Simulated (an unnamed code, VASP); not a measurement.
## One calculation of Nb, two programs

```
Nb
1.0
     2.67388    0.00000    0.00000
     0.00000    2.67388    0.00000
     0.00000    0.00000    2.67388
Nb
1
Direct
  0.00000 0.00000 0.00000
```

Alike in both runs: task single point; functional r2SCAN; k mesh 6 × 6 × 6; occupations gaussian, width 0.1 eV; no spin polarisation.

```csv
,VASP,unnamed code
version,VASP 6.6.1,unnamed code
potentials or method,"VASP PAW PBE potentials, release 64 (Nb_sv)","scalar-relativistic, plane waves, PAW"
plane-wave cutoff (eV),520,500
valence electrons in the cell,13,13
```

```tsv
	VASP	unnamed code	unnamed code less VASP
gap on the k mesh at the Fermi level (eV)	none	none	-
pressure (GPa)	9.5	9.6	+0.12
```

VASP's potentials were made for PBE, not for r2SCAN. A gap of «none» marks a metal or a gap that the smearing closes.

The k mesh is coarse, so the values compare programs but aren't converged.
